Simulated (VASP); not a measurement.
A run of VASP 6.6.1:

Contents of INCAR:

```
SYSTEM = Zr3S2
PREC     = Accurate       ! precision mode
ENCUT    = 520            ! plane-wave cutoff, eV
EDIFF    = 1E-7           ! SCF threshold, eV
ISMEAR   = 0              ! smearing method
SIGMA    = 0.2            ! smearing width, eV
LREAL    = .FALSE.        ! projectors in reciprocal space
LASPH    = .TRUE.         ! aspherical terms in the spheres
NELM     = 80             ! most SCF steps
ALGO     = Normal         ! electronic algorithm
ISIF     = 2              ! what is computed and relaxed
LWAVE    = .FALSE.        ! write WAVECAR
LCHARG   = .FALSE.        ! write CHGCAR
GGA      = PE             ! functional
NBANDS   = 59             ! bands
```

Contents of KPOINTS:

```
Automatic mesh
0
G
  6 4 4
  0 0 0
```

File POSCAR:

```
Zr3S2
1.0
    0.0000542993      0.0001839545      3.4631851773
    7.1746871625     -0.0001167758      0.0001690442
   -0.0004553898      7.1526174172      0.0002722408
Zr S
6 4
Direct
    0.4999062205      0.3429317218      0.1578083555
    0.4999424890      0.6579051933      0.8427174446
    0.4995031192      0.8421266478      0.3423528624
    0.5002614159      0.1570593888      0.6576763930
   -0.0001522414      0.0001125238      0.0000406099
    0.0001489522      0.4999950427      0.5001168331
    0.0000965283      0.1484439524      0.3517881560
    0.0001281862      0.8515214356      0.6479416021
    0.0003461324      0.3515158076      0.8517281040
   -0.0001808024      0.6483882863      0.1478296393
```

Potentials or basis: VASP PAW PBE potentials, release 64 (Zr_sv, S).

Launch:

```bash
$ cat potpaw_PBE.64/Zr_sv/POTCAR potpaw_PBE.64/S/POTCAR > POTCAR
$ mpirun -np 1 vasp_std > vasp.out
```

Hardware: 1 thread of Intel(R) Xeon(R) 6975P-C (Granite Rapids) (shared host).

Estimate the wall time of this run.

Run time: 5.2 min on 1 thread of Intel(R) Xeon(R) 6975P-C (Granite Rapids), on a shared host, peak memory 0.51 GiB. Counts: scf iterations 17, k points 52.
